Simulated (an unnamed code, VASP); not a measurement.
## One calculation of Ta, two programs

Contents of INCAR:

```
PREC = Accurate
ENCUT = 520
EDIFF = 1E-6
ISMEAR = -1
SIGMA = 0.1
LREAL = F
LASPH = T
NELM = 60
ALGO = Normal
ISIF = 2
LWAVE = F
LCHARG = T
GGA = CA
LELF = T
LVHAR = T
NBANDS = 12
```

The input KPOINTS:

```
regular mesh
0
Gamma
  22 22 22
```

POSCAR

```
Ta
1.0
   -1.6903344468      1.6903344468      1.6903344468
    1.6903344468     -1.6903344468      1.6903344468
    1.6903344468      1.6903344468     -1.6903344468
Ta
1
Direct
    0.0000000000      0.0000000000      0.0000000000
```

Input for the unnamed code:

```yaml
crystal:
  lattice:
    - [-1.6903344464, 1.6903344464, 1.6903344464]
    - [1.6903344464, -1.6903344464, 1.6903344464]
    - [1.6903344464, 1.6903344464, -1.6903344464]
  atoms:
    - { symbol: Ta, position: [0.0, 0.0, 0.0] }
hamiltonian:
  xc: lda
  pseudopotentials:
    kind: paw
    paw:
      Ta: "pseudopotentials/Ta.paw"
basis:
  ecutwfc: 420
  fft_grid_basis: typed
kpoints:
  mp_grid: { grid: [22, 22, 22], shift: [0, 0, 0] }
magnetization:
  spin_polarized: false
scf:
  occupations: { method: fermi_dirac, width: 0.1 }
output:
  stress: true
```

Alike in both runs: task single point; functional LDA; k mesh 22 × 22 × 22; occupations fermi-dirac, width 0.1 eV; no spin polarisation.

|  | VASP | unnamed code |
| --- | --- | --- |
| version | VASP 6.6.1 | unnamed code |
| potentials or method | VASP PAW LDA potentials, release 64 (Ta_pv), cutoff 520 eV | plane waves (420 eV) with PAW, scalar-relativistic |
| valence electrons in the cell | 11 | 13 |

The unnamed code gave:

```
pressure (GPa) : -20.0
```

Problem. Which values does VASP return?

Solution. Pressure (GPa): -19.4.

LDA's correlation is that of Perdew and Zunger in VASP and of Perdew and Wang (1992) in the unnamed code. VASP's potentials hold 11 valence electrons a cell and the unnamed code's 13, so a difference there can come from the potentials and not from the codes.

Neither program's run includes spin-orbit coupling.
